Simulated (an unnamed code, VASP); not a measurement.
## Ta2Ru: VASP beside the unnamed code

```
Ta Ru
1.0
     0.00000    3.74951    3.74951
     3.74951    0.00000    3.74951
     3.74951    3.74951    0.00000
Ta Ru
4 2
Cartesian
  0.9374 0.9374 0.9374
  0.9374 2.8121 2.8121
  2.8121 2.8121 0.9374
  2.8121 0.9374 2.8121
  3.7495 3.7495 3.7495
  5.6243 5.6243 5.6243
```

Alike in both runs: task relaxation of cell and atoms; functional PBE; k mesh 10 × 10 × 10; occupations gaussian, width 0.1 eV; no spin polarisation.

|  | VASP | unnamed code |
| --- | --- | --- |
| version | VASP 6.6.1 | unnamed code |
| potentials or method | VASP PAW PBE potentials, release 64 (Ta_pv, Ru_pv) | scalar-relativistic, plane waves, PAW |
| plane-wave cutoff (eV) | 600 | 420 |
| valence electrons in the cell | 72 | 84 |

The unnamed code gave:

```
gap on the k mesh at the Fermi level, each at its own relaxed structure (eV)  : none
relaxed volume (Å³/atom)                                                      : 17.52
relaxed length of the cell vector where the two differ most in proportion (Å) : 5.297
```

**Question.** Which values does VASP return?

**Answer.** gap on the k mesh at the Fermi level, each at its own relaxed structure (eV): none; relaxed volume (Å³/atom): 17.54; relaxed length of the cell vector where the two differ most in proportion (Å): 5.300.

A gap of «none» marks a metal or a gap that the smearing closes. VASP's potentials hold 72 valence electrons a cell and the unnamed code's 84, so a difference there can come from the potentials and not from the codes.

Neither program's run includes spin-orbit coupling.

How long it took:

- unnamed code: 115 s of wall time on 1 thread of an Intel Xeon at 2.5 GHz (Skylake/Cascade Lake), started by `dft run input.yaml --threads 1 --pin off --max-ram 2560MiB --backend cpu --events-out ev --progress --plain --runs-dir out`.

Each time is that of a single run on a host shared with other jobs, which can slow it. The unnamed code's time covers its whole relaxation, of 4 steps. The unnamed code was a development build. These times show the scale of the cost.
